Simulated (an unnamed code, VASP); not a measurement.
SiGe2: VASP beside the unnamed code

```
Si Ge
1.0
     3.00713    0.00000    0.00000
    -1.50356    2.60425    0.00000
     0.00000    0.00000   13.75192
Si Ge
2 4
Direct
  0.33333 0.66667 0.25000
  0.66667 0.33333 0.75000
  0.33333 0.66667 0.90944
  0.33333 0.66667 0.59056
  0.66667 0.33333 0.09056
  0.66667 0.33333 0.40944
```

Alike in both runs: task relaxation of cell and atoms; functional PBE; k mesh 12 × 12 × 4; occupations gaussian, width 0.1 eV; no spin polarisation.

|  | VASP | unnamed code |
| --- | --- | --- |
| version | VASP 6.6.1 | unnamed code |
| potentials or method | VASP PAW PBE potentials, release 64 (Si, Ge_d) | scalar-relativistic, plane waves, PAW |
| plane-wave cutoff (eV) | 600 | 420 |
| valence electrons in the cell | 64 | 64 |

|  | VASP | unnamed code | unnamed code less VASP |
| --- | --- | --- | --- |
| gap on the k mesh at the Fermi level, each at its own relaxed structure (eV) | none | none | - |
| relaxed volume (Å³/atom) | 17.93 | 17.92 | -0.018 |
| relaxed length of the cell vector where the two differ most in proportion (Å) | 14.129 | 14.125 | -0.0048 |

A gap of «none» marks a metal or a gap that the smearing closes.

Run times:

- unnamed code: 137 s of wall time on 1 thread of an AMD EPYC 7571, started by `dft run input.yaml --threads 1 --pin off --max-ram 2560MiB --backend cpu --events-out ev --progress --plain --runs-dir out`.

Each run was timed once on a host shared with other jobs, which can slow it. The unnamed code's time covers its whole relaxation, of 5 steps. The unnamed code was a development build.
